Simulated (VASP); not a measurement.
# NiO (P1) in VASP: single point with PBE+U

Aim: the single point of NiO with PBE+U.

Everything below comes from runs of VASP 6.6.1. Logs are shortened: lines on timing, memory, paths and dates and some standing lists are left out, and cuts for length are marked.

## Step 1: The cell of the first run

The typed cell holds 4 atoms: a = 5.107 Å, b = 5.107 Å, c = 5.107 Å, α = 33.56°, β = 33.56°, γ = 33.56°.

## Step 2: Single point, PBE+U, collinear spin, antiferromagnetic start

INCAR reads:

```
SYSTEM = NiO
  PREC = Accurate
  ENCUT = 600
  EDIFF = 1E-6
  ISMEAR = -1
  SIGMA = 0.05
  LREAL = .False.
  LASPH = .True.
  NELM = 200
  ALGO = Normal
  ISIF = 2
  LWAVE = .False.
  LCHARG = .False.
  ISPIN = 2
  MAGMOM = 2 -2 0 0
  LORBIT = 11
  LMAXMIX = 4
  LDAU = .True.
  LDAUTYPE = 2
  LDAUL = 2 -1
  LDAUU = 6 0
  LDAUJ = 0 0
  LDAUPRINT = 1
  GGA = PE
  NBANDS = 28
  GGA_COMPAT = .False.
```

KPOINTS reads:

```
regular mesh
0
Gamma
  2 2 2
  0 0 0
```

POSCAR reads:

```
NiO
1.0
    4.1700000000      2.0850000000      2.0850000000
    2.0850000000      4.1700000000      2.0850000000
    2.0850000000      2.0850000000      4.1700000000
Ni O
2 2
Direct
    0.0054724100      0.0053739300     -0.0053213800
    0.4950184600      0.5040259900      0.5028316400
    0.2520367600      0.2476976400      0.2512713300
    0.7512816200      0.7509744500      0.7459005900
```

Potentials or basis: VASP PAW PBE potentials, release 64 (Ni, O).

The run is started by

```console
$ cat potpaw_PBE.64/Ni/POTCAR potpaw_PBE.64/O/POTCAR > POTCAR
$ mpirun -np 1 vasp_std > vasp.out
```

OUTCAR:

```text
SYSTEM = NiO
   PREC = Accurate
   ENCUT = 600
   EDIFF = 1E-6
   ISMEAR = -1
   LREAL = .False.
   LASPH = .True.
   NELM = 200
   ISIF = 2
   ISPIN = 2
   LORBIT = 11
   GGA = PE

 ion  position               nearest neighbor table
   1  0.005  0.005  0.995-   4 2.06   4 2.06   4 2.07   3 2.08   3 2.10   3 2.11   2 2.92   2 2.93
                             2 2.95   2 2.95   2 2.96   2 2.98
   2  0.495  0.504  0.503-   3 2.07   4 2.08   3 2.08   3 2.10   4 2.10   4 2.11   1 2.92   1 2.93
                             1 2.95   1 2.95   1 2.96   1 2.98
   3  0.252  0.248  0.251-   2 2.07   2 2.08   1 2.08   2 2.10   1 2.10   1 2.11
   4  0.751  0.751  0.746-   1 2.06   1 2.06   1 2.07   2 2.08   2 2.10   2 2.11

  LATTYP: Found a trigonal (rhomboedric) cell.
 ALAT       =     5.1071861137
 COS(alpha) =     0.8333333333

  Lattice vectors:

 A1 = (   4.1700000000,   2.0850000000,   2.0850000000)
 A2 = (   2.0850000000,   4.1700000000,   2.0850000000)
 A3 = (   2.0850000000,   2.0850000000,   4.1700000000)

Analysis of symmetry for initial positions (statically):
=====================================================================
 Subroutine PRICEL returns:
 Original cell was already a primitive cell.

 Routine SETGRP: Setting up the symmetry group for a
 trigonal (rhombohedral) supercell.

 Subroutine GETGRP returns: Found  1 space group operations
 (whereof  1 operations were pure point group operations)
 out of a pool of 12 trial point group operations.

The static configuration has the point symmetry C_1 .

Analysis of symmetry for dynamics (positions and initial velocities):
=====================================================================
 Subroutine PRICEL returns:
 Original cell was already a primitive cell.

 Routine SETGRP: Setting up the symmetry group for a
 trigonal (rhombohedral) supercell.

 Subroutine GETGRP returns: Found  1 space group operations
 (whereof  1 operations were pure point group operations)
 out of a pool of 12 trial point group operations.

The dynamic configuration has the point symmetry C_1 .

Analysis of structural, dynamic, and magnetic symmetry:
=====================================================================
 Subroutine PRICEL returns:
 Original cell was already a primitive cell.

 Routine SETGRP: Setting up the symmetry group for a
 trigonal (rhombohedral) supercell.

 Subroutine GETGRP returns: Found  1 space group operations
 (whereof  1 operations were pure point group operations)
 out of a pool of 12 trial point group operations.

The overall configuration has the point symmetry C_1 .

 Subroutine INISYM returns: Found  1 space group operations
 (whereof  1 operations are pure point group operations),
 and found     1 'primitive' translations

----------------------------------------------------------------------------------------

                                     Primitive cell

  volume of cell :      36.2559

  direct lattice vectors                    reciprocal lattice vectors
     4.170000000  2.085000000  2.085000000     0.359712230 -0.119904077 -0.119904077
     2.085000000  4.170000000  2.085000000    -0.119904077  0.359712230 -0.119904077
     2.085000000  2.085000000  4.170000000    -0.119904077 -0.119904077  0.359712230

  length of vectors
     5.107186114  5.107186114  5.107186114     0.397676833  0.397676833  0.397676833

  position of ions in fractional coordinates (direct lattice)
     0.005472410  0.005373930  0.994678620
[... 134 lines left out ...]
  o =  0.9808  v =  0.0000  0.0000  0.0000  0.0000  0.0000 -0.7166  0.6914  0.0077  0.0916 -0.0049      0.0000  0.0000  0.0000  0.0000  0.0000  0.0000  0.0000  0.0000  0.0000  0.0000
  o =  0.9808  v =  0.0000  0.0000  0.0000  0.0000  0.0000  0.3123  0.4355 -0.0051 -0.8442 -0.0139      0.0000  0.0000  0.0000  0.0000  0.0000  0.0000  0.0000  0.0000  0.0000  0.0000
  o =  0.9823  v =  0.6432  0.5739 -0.0042  0.5069 -0.0027  0.0000  0.0000  0.0000  0.0000  0.0000      0.0000  0.0000  0.0000  0.0000  0.0000  0.0000  0.0000  0.0000  0.0000  0.0000
  o =  0.9829  v =  0.7365 -0.6444 -0.0184 -0.2050  0.0061  0.0000  0.0000  0.0000  0.0000  0.0000      0.0000  0.0000  0.0000  0.0000  0.0000  0.0000  0.0000  0.0000  0.0000  0.0000
  o =  0.9829  v = -0.2090 -0.5050  0.0074  0.8370  0.0239  0.0000  0.0000  0.0000  0.0000  0.0000      0.0000  0.0000  0.0000  0.0000  0.0000  0.0000  0.0000  0.0000  0.0000  0.0000
  o =  1.0312  v = -0.0065 -0.0156 -0.2410  0.0188 -0.9702  0.0000  0.0000  0.0000  0.0000  0.0000      0.0000  0.0000  0.0000  0.0000  0.0000  0.0000  0.0000  0.0000  0.0000  0.0000
  o =  1.0323  v =  0.0167 -0.0098  0.9703 -0.0034 -0.2410  0.0000  0.0000  0.0000  0.0000  0.0000      0.0000  0.0000  0.0000  0.0000  0.0000  0.0000  0.0000  0.0000  0.0000  0.0000

atom =   2  type =  1  l = 2

 onsite density matrix

spin component  1

  0.9803 -0.0002 -0.0064 -0.0002  0.0018
 -0.0002  0.9802  0.0063 -0.0003 -0.0034
 -0.0064  0.0063  0.1874  0.0044  0.0006
 -0.0002 -0.0003  0.0044  0.9802  0.0037
  0.0018 -0.0034  0.0006  0.0037  0.1895

spin component  2

  0.9825 -0.0002  0.0007 -0.0002 -0.0001
 -0.0002  0.9825 -0.0005 -0.0002  0.0005
  0.0007 -0.0005  1.0297 -0.0004  0.0003
 -0.0002 -0.0002 -0.0004  0.9824 -0.0005
 -0.0001  0.0005  0.0003 -0.0005  1.0308

 occupancies and eigenvectors

  o =  0.1871  v =  0.0083 -0.0088  0.9622 -0.0041 -0.2720  0.0000  0.0000  0.0000  0.0000  0.0000      0.0000  0.0000  0.0000  0.0000  0.0000  0.0000  0.0000  0.0000  0.0000  0.0000
  o =  0.1896  v = -0.0000  0.0020  0.2721 -0.0060  0.9623  0.0000  0.0000  0.0000  0.0000  0.0000      0.0000  0.0000  0.0000  0.0000  0.0000  0.0000  0.0000  0.0000  0.0000  0.0000
  o =  0.9798  v = -0.4819 -0.5768 -0.0044 -0.6595 -0.0017  0.0000  0.0000  0.0000  0.0000  0.0000      0.0000  0.0000  0.0000  0.0000  0.0000  0.0000  0.0000  0.0000  0.0000  0.0000
  o =  0.9805  v = -0.1627 -0.6807 -0.0001  0.7142  0.0059  0.0000  0.0000  0.0000  0.0000  0.0000      0.0000  0.0000  0.0000  0.0000  0.0000  0.0000  0.0000  0.0000  0.0000  0.0000
  o =  0.9806  v = -0.8609  0.4515  0.0118  0.2342 -0.0028  0.0000  0.0000  0.0000  0.0000  0.0000      0.0000  0.0000  0.0000  0.0000  0.0000  0.0000  0.0000  0.0000  0.0000  0.0000
  o =  0.9821  v =  0.0000  0.0000  0.0000  0.0000  0.0000  0.4747  0.5684  0.0046  0.6720  0.0017      0.0000  0.0000  0.0000  0.0000  0.0000  0.0000  0.0000  0.0000  0.0000  0.0000
  o =  0.9826  v =  0.0000  0.0000  0.0000  0.0000  0.0000  0.1635  0.6932 -0.0007 -0.7018 -0.0140      0.0000  0.0000  0.0000  0.0000  0.0000  0.0000  0.0000  0.0000  0.0000  0.0000
  o =  0.9827  v =  0.0000  0.0000  0.0000  0.0000  0.0000  0.8647 -0.4429 -0.0195 -0.2360  0.0043      0.0000  0.0000  0.0000  0.0000  0.0000  0.0000  0.0000  0.0000  0.0000  0.0000
  o =  1.0297  v =  0.0000  0.0000  0.0000  0.0000  0.0000 -0.0149  0.0131 -0.9684  0.0054  0.2487      0.0000  0.0000  0.0000  0.0000  0.0000  0.0000  0.0000  0.0000  0.0000  0.0000
  o =  1.0309  v =  0.0000  0.0000  0.0000  0.0000  0.0000  0.0015  0.0076  0.2487 -0.0117  0.9685      0.0000  0.0000  0.0000  0.0000  0.0000  0.0000  0.0000  0.0000  0.0000  0.0000

 number of electron      32.0000000 magnetization       0.0000013

 Free energy of the ion-electron system (eV)
  ---------------------------------------------------
  ext. energy  EPLUGINS =         0.00000000
  ---------------------------------------------------
  free energy    TOTEN  =       -19.94550314 eV

  energy without entropy =      -19.94550314  energy(sigma->0) =      -19.94550314

 E-fermi :   7.5872     XC(G=0): -12.6365

 val. band max:        6.4927502134   @ k =   0.5000   0.5000   0.5000
 cond. band min:       9.8505292672   @ k =   0.0000   0.0000   0.0000
 fundamental gap:      3.3577790539
 Fermi energy:         7.5871611017

 spin component 1

 k-point     1 :       0.0000    0.0000    0.0000
  band No.  band energies     occupation
      1     -11.9142      1.00000
      2     -10.4438      1.00000
      3      -0.5629      1.00000
      4       0.4134      1.00000
      5       0.4242      1.00000
      6       2.4436      1.00000
[... 237 lines left out ...]
     27      28.1870      0.00000
     28      28.2660      0.00000
 Fermi energy:         7.5871611017

 spin component 2

 k-point     1 :       0.0000    0.0000    0.0000
  band No.  band energies     occupation
      1     -11.9125      1.00000
      2     -10.4444      1.00000
      3      -0.5627      1.00000
      4       0.4202      1.00000
      5       0.4349      1.00000
      6       2.4099      1.00000
[... 237 lines left out ...]
     27      28.2066      0.00000
     28      28.2431      0.00000

------------------------ aborting loop because EDIFF is reached ----------------------------------------

  FORCE on cell =-STRESS in cart. coord.  units (eV):
  Direction    XX          YY          ZZ          XY          YZ          ZX
  --------------------------------------------------------------------------------------
  -------------------------------------------------------------------------------------
  Total        0.1876108      0.2014786      0.1764652     -0.9805675     -0.9795742     -0.9781510
  in kB        8.2906820      8.9035113      7.7981474    -43.3321164    -43.2882216    -43.2253289
  external PRESSURE =       8.3307803 kB  Pullay stress =       0.0000000 kB

 VOLUME and BASIS-vectors are now :
 -----------------------------------------------------------------------------
  energy-cutoff  :      600.00
  volume of cell :       36.26
      direct lattice vectors                 reciprocal lattice vectors
     4.170000000  2.085000000  2.085000000     0.359712230 -0.119904077 -0.119904077
     2.085000000  4.170000000  2.085000000    -0.119904077  0.359712230 -0.119904077
     2.085000000  2.085000000  4.170000000    -0.119904077 -0.119904077  0.359712230

 POSITION                                       TOTAL-FORCE (eV/Angst)
 -----------------------------------------------------------------------------------
      2.10793      2.10772      4.17042        -0.214691     -0.231413     -0.066581
      4.16353      4.18231      4.17982         0.165033     -0.020753     -0.021061
      2.09134      2.08230      2.08975        -0.037640      0.089679     -0.042700
      6.25383      6.25319      6.24261         0.087299      0.162487      0.130343
 -----------------------------------------------------------------------------------
    total drift:                               -0.000079     -0.000017     -0.000066

  FREE ENERGIE OF THE ION-ELECTRON SYSTEM (eV)
  ---------------------------------------------------
  free  energy   TOTEN  =       -19.9455031436 eV

  energy  without entropy=      -19.9455031435  energy(sigma->0) =      -19.94550314

 total charge

# of ion       s       p       d       tot
------------------------------------------
    1        0.315   0.422   8.304   9.041
    2        0.312   0.414   8.297   9.023
    3        1.532   3.498   0.000   5.030
    4        1.532   3.505   0.000   5.037
--------------------------------------------------
tot          3.692   7.839  16.601  28.131

 magnetization (x)

# of ion       s       p       d       tot
------------------------------------------
    1        0.006  -0.007   1.688   1.687
    2       -0.006   0.008  -1.688  -1.687
    3        0.000  -0.006   0.000  -0.006
    4        0.000   0.006   0.000   0.006
--------------------------------------------------
tot          0.000  -0.000  -0.000  -0.000
```

It used 98 s of CPU time on 1 thread of Intel(R) Xeon(R) Processor (Emerald Rapids), on a shared host.

What came out:

```
Free energy                                           : -19.9455 eV
Pressure                                              : 0.8 GPa
Largest force                                         : 0.323 eV/Å
Band gap on the k mesh                                : 3.36 eV
Net moment                                            : 0.00 μB per cell
Site moments                                          : Ni +1.69, -1.69; O -0.01, +0.01 μB
Valence electrons inside the program's atomic spheres : Ni 9.04, 9.02; O 5.03, 5.04
```

Forces on the atoms (eV/Å):
```
Ni  -0.215 -0.231 -0.067
Ni   0.165 -0.021 -0.021
O   -0.038  0.090 -0.043
O    0.087  0.162  0.130
```

Eigenvalues of the final occupation matrices:
```
    site  spin  trace               eigenvalues
site 1 d     1   5.01  0.98 0.98 0.98 1.03 1.03
site 1 d     2   3.32  0.19 0.19 0.98 0.98 0.98
site 2 d     1   3.32  0.19 0.19 0.98 0.98 0.98
site 2 d     2   5.01  0.98 0.98 0.98 1.03 1.03
```

Caveat: the k points lie up to 1.25 Å⁻¹ apart.
